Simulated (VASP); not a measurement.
Here is a VASP 6.6.1 calculation.

Contents of INCAR:

```
SYSTEM = HoAuF4
ALGO     = Normal         ! electronic algorithm
EDIFF    = 1E-7           ! SCF threshold, eV
EDIFFG   = -0.08          ! ionic threshold
ENCUT    = 600            ! plane-wave cutoff, eV
GGA      = PE             ! functional
GGA_COMPAT= .False.      
IBRION   = 2              ! ionic algorithm
ISIF     = 3              ! what is computed and relaxed
ISMEAR   = 0              ! smearing method
LASPH    = .True.         ! aspherical terms in the spheres
LCHARG   = .False.        ! write CHGCAR
LMAXMIX  = 6              ! l up to which the mixer works
LREAL    = .False.        ! projectors in reciprocal space
LWAVE    = .False.        ! write WAVECAR
NELM     = 200            ! most SCF steps
NELMIN   = 4            
NSW      = 36             ! ionic steps
PREC     = Accurate       ! precision mode
SIGMA    = 0.15           ! smearing width, eV
```

The input KPOINTS:

```
k-points
0
Gamma
  3 3 3
  0 0 0
```

The input POSCAR:

```
HoAuF4
1.0
    0.0000000000      3.4471510400      3.4471510400
    3.4471510400      0.0000000000      3.4471510400
    3.4471510400      3.4471510400      0.0000000000
Ho Au F
1 1 4
Direct
    0.7500000000      0.7500000000      0.7500000000
    0.0000000000      0.0000000000      0.0000000000
    0.3748045600      0.3748045600      0.8755863300
    0.8755863300      0.3748045600      0.3748045600
    0.3748045600      0.3748045600      0.3748045600
    0.3748045600      0.8755863300      0.3748045600
```

Potentials or basis: VASP PAW PBE potentials, release 64 (Ho_3, Au, F), 4f in core.

The run is started by

```bash
$ cat potpaw_PBE.64/Ho_3/POTCAR potpaw_PBE.64/Au/POTCAR potpaw_PBE.64/F/POTCAR > POTCAR
$ mpirun -np 1 vasp_std > vasp.out
```

(1) What does it give for the band gap on the k mesh?

(2) Estimate the relaxed volume.

(3) What does it give for the relaxed cell?

(4) Estimate the space group after relaxing (to 0.1 Å).

## Answers

(1) zero (filled and empty bands touch).

(2) 12.53 Å³/atom.

(3) a = 4.738 Å, b = 4.738 Å, c = 4.738 Å, α = 60.00°, β = 60.00°, γ = 60.00°.

(4) F-43m (No. 216).

Caveat: the k points lie up to 0.54 Å⁻¹ apart in the final cell; spin-orbit coupling is left out, which moves the levels of the heavy elements; the 4f electrons are frozen in the core, so they carry no moment and show no levels; the run has no spin polarisation.

The PBE cell relaxation behind this (6 atoms in its input) took 34 s (wall time) on one MPI rank of Intel Xeon Platinum 8559C (Emerald Rapids). The host was shared with other jobs.
